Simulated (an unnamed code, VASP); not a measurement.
## AlAs in VASP and in the unnamed code

```xyz
2
Lattice="0.0000 2.8304 2.8304 2.8304 0.0000 2.8304 2.8304 2.8304 0.0000" Properties=species:S:1:pos:R:3 pbc="T T T"
Al    0.0000    0.0000    0.0000
As    4.2456    4.2456    4.2456
```

Alike in both runs: task relaxation of cell and atoms; functional revPBE; dispersion D3(BJ); k mesh 6 × 6 × 6; no spin polarisation.

|  | VASP | unnamed code |
| --- | --- | --- |
| version | VASP 6.6.1 | unnamed code |
| potentials or method | VASP PAW PBE potentials, release 64 (Al, As), cutoff 500 eV | plane waves, PAW |
| occupations | gaussian, width 0.01 eV | fixed |
| valence electrons in the cell | 8 | 18 |

```tsv
	VASP	unnamed code	unnamed code less VASP
relaxed volume (Å³/atom)	22.40	22.37	-0.032
relaxed length of the cell vector where the two differ most in proportion (Å)	3.987	3.985	-0.0019
```

VASP's potentials were made for PBE, not for revPBE. VASP's potentials hold 8 valence electrons a cell and the unnamed code's 18, so a difference there can come from the potentials and not from the codes.
